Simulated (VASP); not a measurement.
## BeSi10N16 (a cell with a defect): single point with PBE

BeSi10N16 (a cell with a defect):

```
Si Be N
1.0
     7.66339    0.00000    0.00000
    -3.83169    6.63669    0.00000
     0.00000    0.00000    5.85228
Si Be N
10 1 16
Direct
  0.23302 0.83654 0.37972
  0.81930 0.58297 0.12627
  0.17619 0.40789 0.36048
  0.58905 0.76331 0.37420
  0.76036 0.17831 0.12621
  0.23325 0.83701 0.86851
  0.82654 0.58790 0.62687
  0.17691 0.40840 0.88971
  0.58859 0.76248 0.87546
  0.77980 0.17938 0.62696
  0.41799 0.20584 0.12743
  0.33221 0.66841 0.37461
  0.66274 0.33038 0.13136
  0.96653 0.67813 0.37201
  0.30897 0.95897 0.12435
  0.67133 0.70213 0.12519
  0.30724 0.30481 0.26244
  0.01404 0.35730 0.12403
  0.71175 0.02775 0.37534
  0.33210 0.66850 0.86893
  0.70154 0.34143 0.63409
  0.96708 0.68092 0.88068
  0.29059 0.96242 0.62394
  0.66557 0.69450 0.62464
  0.31305 0.31207 0.99325
  0.05380 0.31680 0.62481
  0.71115 0.02700 0.87663
```

```yaml
Program: VASP 6.6.1
Task: single point
Functional: PBE
Potentials_or_basis: VASP PAW PBE potentials, release 64 (Si, Be, N)
Cutoff: 520 eV
k_mesh: 1 × 1 × 1, shifted
Occupations: fermi-dirac, width 0.01 eV
Spin: no spin polarisation
```

```
Largest force : 0.202 eV/Å
```

Forces in eV/Å, atoms in the order of the input:
```
Si  -0.066 -0.095  0.001
Si  -0.004 -0.052  0.000
Si   0.009  0.012 -0.009
Si   0.034 -0.098  0.009
Si   0.093  0.108 -0.048
Si  -0.044 -0.061  0.037
Si  -0.003 -0.009 -0.027
Si   0.060 -0.026 -0.033
Si   0.036 -0.079  0.014
Si   0.078  0.034 -0.030
Be  -0.056  0.006 -0.039
N   -0.026 -0.004  0.071
N    0.045  0.067 -0.043
N    0.083  0.117  0.074
N    0.001 -0.080 -0.023
N    0.007  0.006  0.032
N    0.009  0.097  0.030
N   -0.146 -0.123  0.066
N   -0.046  0.093  0.026
N   -0.059  0.019  0.089
N   -0.030  0.019 -0.133
N    0.064  0.041 -0.104
N    0.023 -0.006  0.016
N   -0.027  0.031  0.044
N    0.014 -0.037 -0.133
N   -0.034 -0.058  0.075
N   -0.014  0.079  0.036
```

Levels at points of the mesh, in eV from the Fermi level:
```csv
k point,band 59,band 60,band 61,band 62,band 63,band 64,band 65,band 66,band 67,band 68
"(0.25, 0.25, 0.25)",-1.90,-1.68,-1.53,-1.30,-0.26,3.03,3.34,3.50,3.74,3.92
```

Run time: 4.3 min on 1 thread of Intel Xeon 8481C, on a shared host, peak memory 0.48 GiB.

Caveat: the cell carries a net charge on a neutralising background, which shifts energy and pressure; the cell is charged against a uniform background, so pressure and absolute levels hang on convention.
